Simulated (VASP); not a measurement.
Here is a VASP 6.6.1 calculation.

File INCAR:

```
SYSTEM = TiAl5
PREC = Accurate
ENCUT = 520
EDIFF = 1E-7
ISMEAR = 0
SIGMA = 0.1
LREAL = .False.
LASPH = .True.
NELM = 80
ALGO = Fast
ISIF = 2
LWAVE = .False.
LCHARG = .True.
GGA = PE
LELF = .True.
LVHAR = .True.
NBANDS = 39
ISYM = 0
```

File KPOINTS:

```
Automatic mesh
0
Gamma
  3 3 2
  0 0 0.5
```

File POSCAR:

```
TiAl5
1.0
   -4.0411408685     -3.9511391838     -0.0304826532
    0.0309471715      3.9506746654      4.0399650954
   -4.1481301482      4.0276458103     -4.1478834118
Al Ti
10 2
Direct
    0.5085958211      0.9895904575      1.0034603728
    0.0058351482      0.9929938025      0.0016663167
    0.8269673621      0.1718808694      0.6643061467
    0.3240299903      0.1751233825      0.6625401215
    0.6662649918      0.3324060594      0.3330362870
    0.5057533466      0.4928605075      0.0016383732
    0.0084422707      0.4895499829      0.0035078927
    0.8241124614      0.6750903435      0.6624457138
    0.3271363080      0.6720194012      0.6642832517
    0.1664824514      0.8325574098      0.3329204235
    0.1663041105      0.3324335957      0.3329963073
    0.6664359693      0.8324200144      0.3329184613
```

Potentials or basis: VASP PAW PBE potentials, release 64 (Al, Ti_sv).

Launch:

```bash
$ cat potpaw_PBE.64/Al/POTCAR potpaw_PBE.64/Ti_sv/POTCAR > POTCAR
$ mpirun -np 1 vasp_std > vasp.out
```

Question: What does it give for the largest force?

Answer: 0.006 eV/Å.

Question: Predict the band gap on the k mesh.

Answer: Zero (bands 27 and 28 overlap by 0.64 eV).

Question: Predict the pressure.

Answer: -0.1 GPa.

Forces in eV/Å, atoms in the order of the input:
```
Al  -0.001  0.000  0.003
Al   0.003 -0.001 -0.001
Al  -0.001  0.000  0.001
Al   0.001 -0.001 -0.001
Al  -0.001 -0.002  0.000
Al   0.001  0.002  0.001
Al  -0.003 -0.001  0.005
Al   0.000  0.000 -0.002
Al   0.002  0.001 -0.002
Al   0.000  0.000 -0.003
Ti  -0.003  0.000  0.001
Ti   0.001  0.002  0.000
```

Caveat: the k points lie up to 0.44 Å⁻¹ apart, too coarse for converged energies and pressures of a metal.

The PBE single point behind this (12 atoms in its input) took 8.4 min of wall time on one MPI rank of Intel Xeon 8259CL. The host was shared, so the time is rough.
